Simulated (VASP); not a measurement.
## CoO: single point with PBEsol+U

CoO:

```
Co O
1.0
     0.00000    2.34364    2.34364
     2.34364    0.00000    2.34364
     2.34364    2.34364    0.00000
Co O
1 1
Direct
  0.00000 0.00000 0.00000
  0.25000 0.25000 0.25000
```

```json
{
 "Program": "VASP 6.6.1",
 "Task": "single point",
 "Functional": "PBEsol",
 "Potentials or basis": "VASP PAW PBE potentials, release 64 (Co, O)",
 "Cutoff": "600 eV",
 "k mesh": "7 × 7 × 7",
 "Occupations": "gaussian, width 0.05 eV",
 "Spin": "collinear spin, ferromagnetic start",
 "Starting moments": "[2.59, 0.1] μB",
 "Fixed moment": "2.7 μB",
 "Hubbard terms": "Co d U = 4.0 eV, J = 0.9 eV",
 "Dipole correction": "no",
 "LDAUTYPE": "1",
 "Hund's J": "0.9",
 "Further INCAR settings": "ALGO = Normal; EDIFF = 1e-06; NBANDS = 18"
}
```

The pressure is -14.3 GPa. The net moment is 2.70 μB per cell, the site moments are Co +2.55; O +0.09 μB and the valence electrons inside the program's atomic spheres are Co 7.83; O 4.93.

Eigenvalues of the final occupation matrices:
| site | spin | trace | eigenvalues |
| --- | --- | --- | --- |
| site 1 d | 1 | 4.82 | 0.96 0.96 0.97 0.97 0.97 |
| site 1 d | 2 | 2.33 | 0.14 0.14 0.14 0.95 0.95 |

It took 46 s on 1 thread of Intel Xeon 8481C, with other jobs on the host, peak memory 0.18 GiB.

Caveat: the cell stands under tension; the PAW data sets were made with another functional, which shifts forces and pressure a little; the total moment is fixed, so each spin has its own Fermi level and the state may be an excited one; a cell with one magnetic atom can't hold antiferromagnetic order, which such compounds often take. The state reached can hang on the start; a lower one may exist.
